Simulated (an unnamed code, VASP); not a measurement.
## One calculation of AlRu, two programs

```
Ru Al
1.0
     3.00365    0.00000    0.00000
     0.00000    4.24780    0.00000
     0.00000    0.00000   20.37168
Ru Al
4 4
Cartesian
  0.0000 0.0000 7.0231
  0.0000 2.1239 9.1408
  0.0000 0.0000 11.2309
  0.0000 2.1239 13.3486
  1.5018 2.1239 7.0236
  1.5018 0.0000 9.1305
  1.5018 2.1239 11.2412
  1.5018 0.0000 13.3481
```

Alike in both runs: functional PBE; k mesh 14 × 10 × 1; occupations methfessel-paxton of order 1, width 0.1 eV; no spin polarisation.

The unnamed code relaxed the structure, and its values are those at the end. VASP's run is a single point on that final structure, the one shown.

```csv
,VASP,unnamed code
version,VASP 6.6.1,unnamed code
potentials or method,"VASP PAW PBE potentials, release 64 (Ru_pv, Al), cutoff 400 eV","scalar-relativistic, plane waves, PAW"
valence electrons in the cell,68,76
```

|  | VASP | unnamed code | unnamed code less VASP |
| --- | --- | --- | --- |
| gap on the k mesh at the Fermi level (eV) | none | none | - |
| rms of the force components (eV/Å) | 0.003 | 0.003 | -0.0002 |

A gap of «none» marks a metal or a gap that the smearing closes. The functional is the same, so the differences come from potentials, cutoffs and numerics. VASP's potentials hold 68 valence electrons a cell and the unnamed code's 76, so a difference there can come from the potentials and not from the codes. The unnamed code's warnings: xc potential rough in thin density.

Run times:

|  | unnamed code | VASP |
| --- | --- | --- |
| wall time | 95 s | not given |
| run on | 4 threads | 1 core |
| processor | Intel Xeon Platinum 8488C (Sapphire Rapids) | AMD EPYC 7R13 |
| launch command | `dft run input.yaml --threads 4 --pin off --max-ram 10240MiB --backend cpu --events-out ev --progress --plain --runs-dir out` | `mpirun -np 1 vasp_std > vasp.out` |

Each run was timed once on a shared host, so it is rough. The unnamed code's time covers its whole relaxation, of 3 steps. The unnamed code was a development build.
